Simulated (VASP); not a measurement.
# HW16S32 (a cell with a defect) in VASP: further runs

Runs on HW16S32 (a cell with a defect). Level: PBE. Tasks: single point.

Everything below comes from runs of VASP 6.6.1. Logs are shortened: lines on timing, memory, paths and dates and some standing lists are left out, and cuts for length are marked.

## 1. The cell of the first run

The cell holds a defect, 49 atoms: a = 6.316 Å, b = 10.940 Å, c = 12.461 Å, α = 94.20°, β = 97.28°, γ = 90.00°.

## 2. Single point, PBE, collinear spin, zero start

INCAR reads:

```
  PREC = Accurate
  ENCUT = 520
  EDIFF = 1E-6
  ISMEAR = 0
  SIGMA = 0.05
  LREAL = Auto
  LASPH = T
  NELM = 150
  ALGO = Normal
  ISIF = 2
  LWAVE = F
  LCHARG = F
  ISPIN = 2
  MAGMOM = 0 0 0 0 0 0 0 0 0 0 0 0 0 0 0 0 0 0 0 0 0 0 0 0 0 0 0 0 0 0 0 0 0 0 0 0 0 0 0 0 0 0 0 0 0 0 0 0 0
  LORBIT = 11
  LMAXMIX = 4
  GGA = PE
  NBANDS = 242
  LUSENCCL = F
```

KPOINTS reads:

```
Automatic mesh
0
Gamma
  2 1 1
```

POSCAR reads:

```
HW16S32
1.0
   -3.1580000000     -5.4698160000     -0.0000010000
    9.4740000000     -5.4698160000      0.0000000000
    0.0000000000      1.8232720000     12.3266670000
W S H
16 32 1
Direct
    0.0042831395      0.0014109470      0.0005355143
    0.5034999794      0.0011753739      0.0007869317
    0.2512838319      0.2517292946      0.0015278296
    0.3772795251      0.1256786095      0.5030383365
    0.7529983090      0.2519098635      0.0006236264
    0.8773583541      0.1260310168      0.5028483326
    0.5042494597      0.5007314714     -0.0012212089
    0.6277678629      0.3760443761      0.5034843405
    0.0058115823      0.5009489108      0.0007962232
    0.1272289813      0.3758078726      0.5034470636
    0.7548965420      0.7510518862      0.0003824491
    0.8771764783      0.6259079265      0.5030180445
    0.2547910155      0.7504945213      0.0004199647
    0.3769131848      0.6259167350      0.5032917132
    0.1271666691      0.8756004164      0.5026260763
    0.6271882724      0.8757738133      0.5025936876
    0.0950535955      0.0318343172      0.3749931585
    0.5951535123      0.0319998446      0.3750251033
    0.3458217958      0.2818668215      0.3759093463
    0.4708170308      0.1574687658      0.8733700285
    0.8453686930      0.2823444953      0.3752640745
    0.9711803273      0.1575482069      0.8728076445
    0.5945756799      0.5319473575      0.3752958121
    0.7232361963      0.4082750810      0.8725043340
    0.0949003937      0.5320052271      0.3757331679
    0.2220892591      0.4069021599      0.8724862558
    0.8449374962      0.7817862274      0.3748316070
    0.9722177630      0.6576577585      0.8724582802
    0.3450499094      0.7815954613      0.3749522702
    0.4729728311      0.6566892293      0.8722424677
    0.2218921232      0.9070949902      0.8729334991
    0.7220965876      0.9074412474      0.8732349836
    0.1592022363      0.0530286506      0.6306120218
    0.6595484608      0.0531298110      0.6305763962
    0.4095399992      0.3031222292      0.6312272703
    0.5356462135      0.1782923407      0.1286522679
    0.9097591029      0.3031657197      0.6310873979
    0.0337071725      0.1786499138      0.1290175650
    0.6594304565      0.5536954869      0.6309685572
    0.7865087535      0.4285865916      0.1285103850
    0.1592098017      0.5532803359      0.6312857689
    0.2699745498      0.4247326024      0.1333304035
    0.9093819517      0.8033745153      0.6305437057
    0.0364082143      0.6792938541      0.1285386465
    0.4092888363      0.8035376420      0.6306106225
    0.5368421382      0.6777373147      0.1276837457
    0.2860724619      0.9279667267      0.1286497092
    0.7866374325      0.9284107863      0.1282051581
    0.1577550655      0.3880022631      0.2201198958
```

Potentials or basis: VASP PAW PBE potentials, release 64 (W_sv, S, H).

On the command line:

```bash
cat potpaw_PBE.64/W_sv/POTCAR potpaw_PBE.64/S/POTCAR potpaw_PBE.64/H/POTCAR > POTCAR
mpirun -np 1 vasp_std > vasp.out
```

OUTCAR:

```text
PREC = Accurate
   ENCUT = 520
   EDIFF = 1E-6
   ISMEAR = 0
   LREAL = Auto
   LASPH = T
   NELM = 150
   ISIF = 2
   ISPIN = 2
   LORBIT = 11
   GGA = PE

 ion  position               nearest neighbor table
   1  0.004  0.001  0.001-  32 2.41  31 2.41  48 2.41  22 2.41  38 2.41  47 2.41   3 3.15   2 3.15
                            11 3.16   2 3.16   5 3.17  13 3.17
   2  0.503  0.001  0.001-  36 2.41  20 2.41  32 2.41  31 2.41  47 2.41  48 2.41   1 3.15  13 3.16
                             1 3.16  11 3.16   5 3.16   3 3.17
   3  0.251  0.252  0.002-  42 2.41  38 2.41  22 2.41  26 2.41  36 2.42  20 2.42   9 3.14   5 3.15
                             1 3.15   7 3.16   2 3.17   5 3.17
   4  0.377  0.126  0.503-  19 2.41  33 2.41  34 2.41  18 2.41  17 2.41  35 2.41  16 3.16   6 3.16
                            15 3.16   6 3.16  10 3.16   8 3.16
   5  0.753  0.252  0.001-  40 2.40  20 2.41  38 2.41  22 2.41  36 2.41  24 2.42   7 3.14   3 3.15
                             9 3.16   2 3.16   1 3.17   3 3.17
   6  0.877  0.126  0.503-  34 2.41  17 2.41  21 2.41  33 2.41  18 2.41  37 2.41  10 3.15   8 3.16
                             4 3.16   4 3.16  16 3.16  15 3.16
   7  0.504  0.501  0.999-  24 2.39  30 2.40  26 2.40  46 2.42  40 2.42  42 2.55   5 3.14   9 3.15
                            13 3.15  11 3.16   3 3.16   9 3.16
   8  0.628  0.376  0.503-  19 2.41  37 2.41  39 2.41  21 2.41  35 2.41  23 2.41  10 3.15  12 3.16
                             6 3.16  14 3.16  10 3.16   4 3.16
   9  0.006  0.501  0.001-  42 2.39  26 2.41  24 2.41  40 2.41  44 2.42  28 2.42   3 3.14  13 3.15
[... 38 lines left out ...]
  40  0.787  0.429  0.129-   5 2.40   9 2.41   7 2.42
  41  0.159  0.553  0.631-  14 2.41  10 2.41  12 2.41
  42  0.270  0.425  0.133-  49 1.45   9 2.39   3 2.41   7 2.55
  43  0.909  0.803  0.631-  15 2.41  12 2.41  16 2.41
  44  0.036  0.679  0.129-  11 2.41  13 2.41   9 2.42
  45  0.409  0.804  0.631-  14 2.41  15 2.41  16 2.41
  46  0.537  0.678  0.128-  13 2.41  11 2.41   7 2.42
  47  0.286  0.928  0.129-   2 2.41  13 2.41   1 2.41
  48  0.787  0.928  0.128-   1 2.41  11 2.41   2 2.41
  49  0.158  0.388  0.220-  42 1.45

  LATTYP: Found a triclinic cell.
 ALAT       =     6.3159996100
 B/A-ratio  =     3.3752483849
 C/A-ratio  =     2.6253187442
 COS(alpha) =     0.0403674959
 COS(beta)  =     0.6665856118
 COS(gamma) =     0.6666177317

  Lattice vectors:

 A1 = (   3.1580000000,   5.4698160000,   0.0000010000)
 A2 = (  15.7900000000,   7.2930880000,  12.3266690000)
 A3 = (   6.3160000000,   9.1163600000, -12.3266650000)

Analysis of symmetry for initial positions (statically):
=====================================================================
 Subroutine PRICEL returns:
 Original cell was already a primitive cell.

 Routine SETGRP: Setting up the symmetry group for a
 triclinic supercell.

 Subroutine GETGRP returns: Found  1 space group operations
 (whereof  1 operations were pure point group operations)
 out of a pool of  2 trial point group operations.

The static configuration has the point symmetry C_1 .

Analysis of symmetry for dynamics (positions and initial velocities):
=====================================================================
 Subroutine PRICEL returns:
 Original cell was already a primitive cell.

 Routine SETGRP: Setting up the symmetry group for a
 triclinic supercell.

 Subroutine GETGRP returns: Found  1 space group operations
 (whereof  1 operations were pure point group operations)
 out of a pool of  2 trial point group operations.

The dynamic configuration has the point symmetry C_1 .

Analysis of structural, dynamic, and magnetic symmetry:
=====================================================================
 Subroutine PRICEL returns:
 Original cell was already a primitive cell.

 Routine SETGRP: Setting up the symmetry group for a
 triclinic supercell.

 Subroutine GETGRP returns: Found  1 space group operations
 (whereof  1 operations were pure point group operations)
 out of a pool of  2 trial point group operations.

The overall configuration has the point symmetry C_1 .
[... 154 lines left out ...]
   total plane-waves  NPLWV = 387072
   dimension x,y,z NGX =    48 NGY =   84 NGZ =   96
   dimension x,y,z NGXF=    96 NGYF=  168 NGZF=  192
   ions per type =              16  32   1
   NGX,Y,Z   is equivalent  to a cutoff of  12.63, 12.77, 12.81 a.u.
   NGXF,Y,Z  is equivalent  to a cutoff of  25.27, 25.53, 25.62 a.u.
 SYSTEM =  unknown system
   PREC   = accura    normal or accurate (medium, high low for compatibility)
   ISTART =      0    job   : 0-new  1-cont  2-samecut
   ICHARG =      2    charge: 1-file 2-atom 10-const
   ISPIN  =      2    spin polarized calculation?
   LNONCOLLINEAR =      F non collinear calculations
   LSORBIT =      F    spin-orbit coupling
   LASPH  =      T    aspherical Exc in radial PAW
   ENCUT  =  520.0 eV  38.22 Ry    6.18 a.u.  11.74 20.34 23.17*2*pi/ulx,y,z
   NELM   =    150;   NELMIN=  2; NELMDL= -5     # of ELM steps
   EDIFF  = 0.1E-05   stopping-criterion for ELM
   LREAL  =      T    real-space projection
   EDIFFG = 0.1E-04   stopping-criterion for IOM
   NSW    =      0    number of steps for IOM
   IBRION =     -1    ionic relax: 0-MD 1-quasi-New 2-CG
   NFREE  =      0    steps in history (QN), initial steepest desc. (CG)
   ISIF   =      2    stress and relaxation
   ISYM   =      2    0-nonsym 1-usesym 2-fastsym
   POTIM  = 0.5000    time-step for ionic-motion
   TEBEG  =    0.0;   TEEND  =   0.0 temperature during run
   PSTRESS=    0.0 pullay stress
   NELECT =     417.0000    total number of electrons
   NUPDOWN=      -1.0000    fix difference up-down
   EMIN   =  10.00;   EMAX   =-10.00  energy-range for DOS
   EFERMI =   0.00;   METHOD = LEGACY
   ISMEAR =     0;   SIGMA  =   0.05  broadening in eV -4-tet -1-fermi 0-gaus
   EFERMI_NEDOS =   21; number of points for ismear=-14 and -15
   IALGO  =     38    algorithm
   IMIX   =      4    mixing-type and parameters
     AMIX     =   0.40;   BMIX     =  1.00
     AMIX_MAG =   1.60;   BMIX_MAG =  1.00
  volume/ion in A,a.u.               =      17.38       117.30
  Fermi-wavevector in a.u.,A,eV,Ry     =   1.290298  2.438310 22.651916  1.664869
  Thomas-Fermi vector in A             =   2.422138
   LORBIT       =     11    0 simple, 1 ext, 2 COOP (PROOUT), +10 PAW based schemes
   GGA     = PE    functional components
   LHFCALC =     F    Hartree Fock is set to
   AEXX    =    0.0000 exact exchange contribution
   IVDW    =     0    specifies the selected vdW correction
   LEPSILON=     F    determine dielectric tensor
   LRPA    =     F    only Hartree local field effects (RPA)
 spin polarized calculation
 Gauss-broadening in eV      SIGMA  =   0.05
  energy-cutoff  :      520.00
  volume of cell :      851.71
 maximum number of plane-waves:     22921
 NGX is ok and might be reduce to    48

 number of electron     417.0000008 magnetization       0.0000000

 Free energy of the ion-electron system (eV)
  ---------------------------------------------------
  ext. energy  EPLUGINS =         0.00000000
  ---------------------------------------------------
  free energy    TOTEN  =      -378.66223519 eV

  energy without entropy =     -378.66223519  energy(sigma->0) =     -378.66223519

 E-fermi :   8.0119     XC(G=0): -10.9775

 val. band max:        7.7868125952   @ k =   0.5000   0.0000   0.0000
 cond. band min:       8.2406699956   @ k =   0.0000   0.0000   0.0000
 fundamental gap:      0.4538574004
 Fermi energy:         8.0119134004

 spin component 1

 k-point     1 :       0.0000    0.0000    0.0000
  band No.  band energies     occupation
      1     -67.1165      1.00000
      2     -67.1117      1.00000
      3     -67.1096      1.00000
      4     -67.1051      1.00000
      5     -67.1049      1.00000
      6     -67.1008      1.00000
[... 435 lines left out ...]
    219       9.0978      0.00000
    220       9.2066      0.00000
 Fermi energy:         8.0119134004

 spin component 2

 k-point     1 :       0.0000    0.0000    0.0000
  band No.  band energies     occupation
      1     -67.1165      1.00000
      2     -67.1117      1.00000
      3     -67.1096      1.00000
      4     -67.1051      1.00000
      5     -67.1049      1.00000
      6     -67.1008      1.00000
[... 435 lines left out ...]
    219       9.0978      0.00000
    220       9.2066      0.00000
 [bands above 220 left out]

------------------------ aborting loop because EDIFF is reached ----------------------------------------

  FORCE on cell =-STRESS in cart. coord.  units (eV):
  Direction    XX          YY          ZZ          XY          YZ          ZX
  --------------------------------------------------------------------------------------
  -------------------------------------------------------------------------------------
  Total       22.0435141     20.1858313     19.5155996     -2.5599503      0.3025970      0.2254511
  in kB       41.4668382     37.9722850     36.7114883     -4.8156135      0.5692260      0.4241041
  external PRESSURE =      38.7168705 kB  Pullay stress =       0.0000000 kB

 VOLUME and BASIS-vectors are now :
 -----------------------------------------------------------------------------
  energy-cutoff  :      520.00
  volume of cell :      851.71
      direct lattice vectors                 reciprocal lattice vectors
    -3.158000000 -5.469816000 -0.000001000    -0.079164029 -0.137116132  0.020281233
     9.474000000 -5.469816000  0.000000000     0.079164027 -0.045705377  0.006760411
     0.000000000  1.823272000 12.326667000    -0.000000006 -0.000000011  0.081124932

 POSITION                                       TOTAL-FORCE (eV/Angst)
 -----------------------------------------------------------------------------------
     -0.00016     -0.03017      0.00660        -0.008458      0.003205     -0.004151
     -1.57892     -2.75905      0.00970         0.002623     -0.004240     -0.000359
      1.59133     -2.74860      0.01883        -0.039122      0.020713     -0.012239
     -0.00077     -1.83391      6.20079        -0.000123      0.003387      0.004717
      0.00863     -5.49553      0.00769         0.001855     -0.007773     -0.003685
     -1.57668     -4.57153      6.19844        -0.001478     -0.000282      0.001811
[... 41 lines left out ...]
      6.31156     -9.14725      1.58034        -0.001712      0.002216      0.000204
      3.17774     -2.58385      2.71334        -0.006040     -0.010803     -0.028381
 -----------------------------------------------------------------------------------
    total drift:                                0.024084     -0.016764     -0.005730

  FREE ENERGIE OF THE ION-ELECTRON SYSTEM (eV)
  ---------------------------------------------------
  free  energy   TOTEN  =      -378.6622351877 eV

  energy  without entropy=     -378.6622351876  energy(sigma->0) =     -378.66223519

 total charge

# of ion       s       p       d       tot
------------------------------------------
    1        2.315   6.330   3.388  12.034
    2        2.318   6.331   3.380  12.029
    3        2.314   6.330   3.392  12.036
    4        2.317   6.331   3.384  12.033
    5        2.316   6.331   3.382  12.029
    6        2.317   6.331   3.383  12.031
[... 41 lines left out ...]
   48        1.360   2.367   0.000   3.727
   49        0.507   0.030   0.000   0.537
--------------------------------------------------
tot         81.065 177.078  54.187 312.329

 magnetization (x)

# of ion       s       p       d       tot
------------------------------------------
    1       -0.000   0.000   0.000   0.000
    2       -0.000  -0.000   0.000   0.000
    3       -0.000   0.000  -0.000  -0.000
    4        0.000   0.000  -0.000   0.000
    5       -0.000   0.000   0.000   0.000
    6       -0.000   0.000  -0.000  -0.000
[... 41 lines left out ...]
   48       -0.000   0.000   0.000   0.000
   49        0.000  -0.000   0.000   0.000
--------------------------------------------------
tot          0.000  -0.000  -0.000  -0.000
```

Run time: 4.7 min. Hardware: 1 × NVIDIA H100 80GB with 1 thread of AMD EPYC 7R13 (Zen 3), shared host; peak memory 2.1 GiB.

Results:

- Free energy: -378.6622 eV
- Pressure: 3.9 GPa
- Largest force: 0.072 eV/Å
- Net moment: 0.00 μB per cell
- Valence electrons inside the program's atomic spheres: W 12.03, 12.04, 12.02, 12.05 (each value once); S 3.73, 3.72 (each value once); H 0.54

Forces in eV/Å, atoms in the order of the input:
```
W   -0.008  0.003 -0.004
W    0.003 -0.004  0.000
W   -0.039  0.021 -0.012
W    0.000  0.003  0.005
W    0.002 -0.008 -0.004
W   -0.001  0.000  0.002
W    0.010  0.010 -0.001
W    0.001 -0.005 -0.001
W    0.013  0.000 -0.020
W    0.011  0.002  0.005
W    0.004 -0.003  0.003
W   -0.006  0.005 -0.001
W   -0.007  0.000  0.003
W   -0.002  0.002  0.002
W    0.000  0.002  0.004
W   -0.001  0.000  0.002
S    0.002 -0.004 -0.003
S   -0.001 -0.003 -0.003
S    0.001 -0.007 -0.005
S    0.002  0.007 -0.006
S   -0.001 -0.002 -0.003
S    0.004  0.003 -0.006
S   -0.002 -0.007  0.002
S   -0.001  0.001 -0.002
S   -0.002 -0.006 -0.004
S   -0.002  0.002  0.000
S   -0.002 -0.004 -0.001
S    0.001  0.002 -0.003
S   -0.001 -0.002  0.001
S    0.001  0.004 -0.001
S    0.005  0.002 -0.003
S    0.003 -0.001 -0.002
S   -0.001 -0.001  0.002
S   -0.001 -0.001  0.001
S   -0.001  0.002  0.000
S    0.006  0.005  0.002
S   -0.001 -0.001  0.001
S    0.006 -0.007 -0.005
S    0.000  0.001  0.001
S    0.002 -0.002  0.006
S    0.000  0.002 -0.001
S    0.017 -0.003  0.070
S   -0.001 -0.001  0.000
S   -0.001  0.001  0.001
S    0.002 -0.001  0.001
S    0.000  0.000  0.003
S   -0.004  0.003  0.002
S   -0.002  0.002  0.000
H   -0.006 -0.011 -0.028
```

Caveat: the k points lie up to 0.58 Å⁻¹ apart; no moment was typed at the start, so none could form; spin-orbit coupling is left out, which moves the levels of the heavy elements.

[end of part 1 of 3]
